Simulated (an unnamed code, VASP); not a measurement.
**One calculation of LiF, two programs**

POSCAR

```
LiF
1.0
    0.0000000000      1.9948691814      1.9948691814
    1.9948691814      0.0000000000      1.9948691814
    1.9948691814      1.9948691814      0.0000000000
Li F
1 1
Direct
    0.0000000000      0.0000000000      0.0000000000
    0.5000000000      0.5000000000      0.5000000000
```

Contents of INCAR.step1:

```
  PREC = Accurate
  ENCUT = 520
  EDIFF = 1E-5
  ISMEAR = 0
  SIGMA = 0.01
  LREAL = False
  LASPH = True
  NELM = 80
  ALGO = Normal
  ISIF = 2
  LWAVE = True
  NBANDS = 12
  GGA = PE
```

File INCAR.step2:

```
  PREC = Accurate
  ENCUT = 520
  EDIFF = 1E-6
  ISMEAR = 0
  SIGMA = 0.01
  LREAL = False
  LASPH = True
  NELM = 80
  ALGO = Normal
  ISIF = 2
  LWAVE = False
  LCHARG = True
  GGA = PE
  LHFCALC = True
  AEXX = 0.4
  PRECFOCK = Normal
  LELF = True
  LVHAR = True
  NBANDS = 12
  ISTART = 1
```

KPOINTS

```
regular mesh
0
Gamma
  6 6 6
```

Input for the unnamed code:

```yaml
crystal:
  lattice:
    - [0.0, 1.9948691814, 1.9948691814]
    - [1.9948691814, 0.0, 1.9948691814]
    - [1.9948691814, 1.9948691814, 0.0]
  atoms:
    - { symbol: Li, position: [0.0, 0.0, 0.0] }
    - { symbol: F, position: [0.5, 0.5, 0.5] }
kpoints:
  mp_grid: { grid: [6, 6, 6] }
hamiltonian:
  xc: { exchange: pbe, correlation: pbe, exx: { coeff: 0.4 } }
scf:
  occupations: { method: fixed }
  n_extra_bands: 4
output:
  forces: true
  stress: true
  eigenvalues: true
```

Alike in both runs: task single point; functional PBE-based global hybrid with a share of 0.4 of exact exchange; k mesh 6 × 6 × 6; no spin polarisation.

|  | VASP | unnamed code |
| --- | --- | --- |
| version | VASP 6.6.1 | unnamed code |
| potentials or method | VASP PAW PBE potentials, release 64 (Li_sv, F) | plane waves |
| plane-wave cutoff (eV) | 520 | 420 |
| occupations | gaussian, width 0.01 eV | fixed |
| valence electrons in the cell | 10 | 10 |

The unnamed code gave:

```
gap on the k mesh at the Fermi level (eV) : 14.32
```

Problem. What did VASP give for the same quantities?

Solution. gap on the k mesh at the Fermi level (eV): 14.31.

VASP's potentials were made for PBE, not for PBE-based global hybrid. The unnamed code's warnings: stress exchange threshold loose, stress scf threshold loose.

The k mesh is coarse, so the values compare programs but aren't converged. Noted on VASP's run: the cutoff is under 1.25 times that of the potentials, so the pressure is a little rough.

Time and hardware:

|  | unnamed code | VASP |
| --- | --- | --- |
| wall time | 4.5 s | not given |
| run on | 4 threads | 1 core |
| processor | not recorded | Intel Xeon Platinum 8488C (Sapphire Rapids) |
| launch command | `dft run input.yaml --threads 4 --pin off --max-ram 3686MiB --backend cpu --events-out ev --progress --plain --runs-dir out` | `mpirun -np 1 vasp_std > vasp.out` |

Each run was timed once on a host shared with other jobs, which can slow it. A run may also have computed things that aren't shown. The unnamed code was a development build. These times show the scale of the cost.
